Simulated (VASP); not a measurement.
Wanted: the native input for a VASP 6.6.1 run.

| Property | Result |
| --- | --- |
| Task | single point |
| Functional | PBE |
| Potentials or basis | VASP PAW PBE potentials, release 64 (Al, B, Sb) |
| Cutoff | 500 eV |
| k mesh | 3 × 3 × 4 |
| Occupations | gaussian, width 0.2 eV |
| Spin | no spin polarisation |
| Dipole correction | no |
| Further INCAR settings | ALGO = Normal; EDIFF = 1e-06; NBANDS = 21 |

The structure of AlB2Sb3 lies in POSCAR:

```
AlB2Sb3
1.0
    6.5697286893     -0.0000000033      0.0000000000
   -3.2848643418      5.6895519425      0.0000000000
    0.0000000000      0.0000000000      3.2732200244
Al B Sb
1 2 3
Direct
    0.0000000000      0.0000000000      0.5000000000
    0.3333333333      0.6666666667      0.5006351161
    0.6666666667      0.3333333333      0.4993648839
    0.0000000000      0.5000000000      0.0000000000
    0.5000000000      0.0000000000      0.0000000000
    0.5000000000      0.5000000000      0.0000000000
```

The cell was generated, and may not be a known phase.

The input as run:

INCAR

```
SYSTEM = AlB2Sb3
ALGO = Normal ; EDIFF = 1E-6
ENCUT = 500 ; GGA = PE
GGA_COMPAT = .FALSE. ; ISIF = 2
ISMEAR = 0 ; LASPH = .TRUE.
LCHARG = .FALSE. ; LREAL = .FALSE.
LWAVE = .FALSE. ; NBANDS = 21
NELM = 120 ; PREC = Accurate
SIGMA = 0.2
```

KPOINTS

```
k-points
0
G
  3 3 4
  0 0 0
```

Potentials or basis: VASP PAW PBE potentials, release 64 (Al, B, Sb).

Launch:

```sh
$ cat potpaw_PBE.64/Al/POTCAR potpaw_PBE.64/B/POTCAR potpaw_PBE.64/Sb/POTCAR > POTCAR
$ mpirun -np 1 vasp_std > vasp.out
```

Results of the run:

```yaml
Pressure: -0.1 GPa
Largest_force: 0.016 eV/Å
Band_gap_on_the_k_mesh: zero (bands 12 and 13 overlap by 2.11 eV)
```

Caveat: the k points lie up to 0.48 Å⁻¹ apart, too coarse for converged energies and pressures of a metal; spin-orbit coupling is left out, which moves the levels of the heavy elements.

It took 17 s on 1 thread of Intel Xeon 8481C (shared host), peak memory 0.23 GiB.
